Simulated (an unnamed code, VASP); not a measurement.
## One calculation of ZnO, two programs

Contents of INCAR:

```
ALGO = Normal
EDIFF = 1E-6
ENCUT = 1340
GGA = PE
GGA_COMPAT = F
ISIF = 2
ISMEAR = 0
IVDW = 13
LASPH = T
LCHARG = T
LELF = T
LREAL = F
LVHAR = T
LWAVE = F
NBANDS = 26
NELM = 120
PREC = Accurate
SIGMA = 0.01
```

File KPOINTS:

```
k-points
0
Gamma
  6 6 4
```

Contents of POSCAR:

```
ZnO
1.0
    3.2353522072      0.0000000000      0.0000000000
   -1.6176761036      2.8018972017      0.0000000000
    0.0000000000      0.0000000000      5.2109131099
Zn O
2 2
Direct
    0.3333333333      0.6666666667      0.4996551081
    0.6666666667      0.3333333333     -0.0003448919
    0.6666666667      0.3333333333      0.3793548919
    0.3333333333      0.6666666667      0.8793548919
```

Input for the unnamed code:

```yaml
crystal:
  lattice:
    - [3.2353522072, 0.0, 0.0]
    - [-1.6176761036, 2.8018972017, 0.0]
    - [0.0, 0.0, 5.2109131099]
  atoms:
    - { symbol: Zn, position: [0.3333333333, 0.6666666667, 0.4996551081] }
    - { symbol: Zn, position: [0.6666666667, 0.3333333333, -0.0003448919] }
    - { symbol: O, position: [0.6666666667, 0.3333333333, 0.3793548919] }
    - { symbol: O, position: [0.3333333333, 0.6666666667, 0.8793548919] }
kpoints:
  mp_grid: { grid: [6, 6, 4] }
hamiltonian:
  xc: pbe
  dispersion: d4
scf:
  occupations: { method: fixed }
  n_extra_bands: 5
output:
  forces: true
  stress: true
  eigenvalues: true
```

Alike in both runs: task single point; functional PBE; dispersion D4; k mesh 6 × 6 × 4; no spin polarisation.

|  | VASP | unnamed code |
| --- | --- | --- |
| version | VASP 6.6.1 | unnamed code |
| potentials or method | VASP PAW PBE potentials, release 64 (Zn, O_h) | plane waves |
| plane-wave cutoff (eV) | 1340 | 420 |
| occupations | gaussian, width 0.01 eV | fixed |
| valence electrons in the cell | 36 | 36 |

The unnamed code gave:

- gap on the k mesh at the Fermi level (eV): 0.81
- pressure (GPa): 2.5
- traceless stress, the component that is largest in VASP (GPa): 0.12
- rms of the force components (eV/Å): 0.003

Question: What did VASP give for the same quantities?

Answer: gap on the k mesh at the Fermi level (eV): 0.79; pressure (GPa): 3.5; traceless stress, the component that is largest in VASP (GPa): 0.10; rms of the force components (eV/Å): 0.003.

Atom by atom the forces differ by 0.001 eV/Å (rms over components).

Run times:

- unnamed code: 1.6 s of wall time on 4 threads of an Arm Neoverse N1, started by `dft run input.yaml --threads 4 --pin off --max-ram 3686MiB --backend cpu --events-out ev --progress --plain --runs-dir out`.

Each run was timed once on a shared host, so it is rough. A run may also have computed things that aren't shown. The unnamed code was a development build. These times show the scale of the cost.
